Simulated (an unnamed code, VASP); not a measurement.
One calculation of LaF2, two programs

Contents of INCAR:

```
SYSTEM = LaF2
ALGO = Normal
EDIFF = 1E-6
ENCUT = 520
GGA = PE
ISIF = 2
ISMEAR = 0
LASPH = .TRUE.
LCHARG = .FALSE.
LREAL = .FALSE.
LWAVE = .FALSE.
NBANDS = 20
NELM = 60
PREC = Accurate
SIGMA = 0.05
```

The input KPOINTS:

```
k-points
0
G
  10 10 6
  0 0 0
```

Contents of POSCAR:

```
LaF2
1.0
    3.6600734977      0.0072722837      0.0293695826
   -1.8237387664      3.2011570104     -0.0467192550
    0.0450649451     -0.0567581064      5.5234390094
La F
1 2
Direct
   -0.0251572053      0.0321052238      0.0272065354
    0.3359470510      0.6463350585      0.2229697775
    0.6892101544      0.3215597176      0.7498236871
```

Input for the unnamed code:

```yaml
crystal:
  lattice:
    - [3.6600734977, 0.0072722837, 0.0293695826]
    - [-1.8237387664, 3.2011570104, -0.046719255]
    - [0.0450649451, -0.0567581064, 5.5234390094]
  atoms:
    - { symbol: La, position: [-0.0251572053, 0.0321052238, 0.0272065354] }
    - { symbol: F, position: [0.335947051, 0.6463350585, 0.2229697775] }
    - { symbol: F, position: [0.6892101544, 0.3215597176, 0.7498236871] }
basis:
  ecutwfc: 420
  ecutrho_ratio: 4
kpoints:
  mp_grid: { grid: [10, 10, 6] }
hamiltonian:
  xc: pbe
scf:
  occupations: { method: gaussian, width: 0.05 }
output:
  forces: true
  stress: true
  eigenvalues: true
```

Change from the starting cell: all atoms moved at random (sigma 0.15 Å), cell strained at random (1 %).

Alike in both runs: task single point; functional PBE; k mesh 10 × 10 × 6; occupations gaussian, width 0.05 eV; no spin polarisation.

```csv
,VASP,unnamed code
version,VASP 6.6.1,unnamed code
potentials or method,"VASP PAW PBE potentials, release 64 (La, F), cutoff 520 eV","scalar-relativistic, plane waves, PAW"
valence electrons in the cell,25,25
```

|  | VASP | unnamed code | unnamed code less VASP |
| --- | --- | --- | --- |
| gap on the k mesh at the Fermi level (eV) | none | none | - |
| pressure (GPa) | 3.3 | 3.6 | +0.27 |
| traceless stress, the component that is largest in VASP (GPa) | 3.13 | 3.13 | +0.003 |
| rms of the force components (eV/Å) | 0.831 | 0.833 | +0.0025 |

Atom by atom the forces differ by 0.004 eV/Å (rms over components). A gap of «none» marks a metal or a gap that the smearing closes.

Spin-orbit coupling is off throughout.

Time and hardware:

- unnamed code: 13 s of wall time on 2 threads of an Arm Neoverse V2, started by `dft run input.yaml --threads 2 --pin off --max-ram 2662MiB --backend cpu --events-out ev --progress --plain --runs-dir out`.

Each time is that of a single run on a host shared with other jobs, which can slow it. A time includes anything else that the run computed. The unnamed code was a development build.
